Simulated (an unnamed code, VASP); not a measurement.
**Two plane-wave programs on InSb**

```xyz
6
Lattice="4.6352 0.0000 0.0000 -2.3176 4.0142 0.0000 0.0000 0.0000 23.5154" Properties=species:S:1:pos:R:3 pbc="T T T"
Sb    0.0000    0.0000    7.4553
Sb    0.0000    2.6761   11.3279
Sb    2.3176    1.3381   15.1655
In    0.0000    2.6761    8.3741
In    2.3176    1.3381   12.2035
In    0.0000    0.0000   16.0199
```

Alike in both runs: functional r2SCAN; k mesh 9 × 9 × 1; occupations gaussian, width 0.1 eV; no spin polarisation.

The unnamed code relaxed the structure, and its values are those at the end. VASP's run is a single point on that final structure, the one shown.

```csv
,VASP,unnamed code
version,VASP 6.6.1,unnamed code
potentials or method,"VASP PAW PBE potentials, release 64 (Sb, In_d)","scalar-relativistic, plane waves, PAW"
plane-wave cutoff (eV),520,500
valence electrons in the cell,54,84
```

VASP gave:

- gap on the k mesh at the Fermi level (eV): none
- rms of the force components (eV/Å): 0.005

**Question.** Estimate the unnamed code's values.

**Answer.** gap on the k mesh at the Fermi level (eV): none; rms of the force components (eV/Å): 0.004.

VASP's potentials were made for PBE, not for r2SCAN. A gap of «none» marks a metal or a gap that the smearing closes. VASP's potentials hold 54 valence electrons a cell and the unnamed code's 84, so a difference there can come from the potentials and not from the codes.

Neither program's run includes spin-orbit coupling.
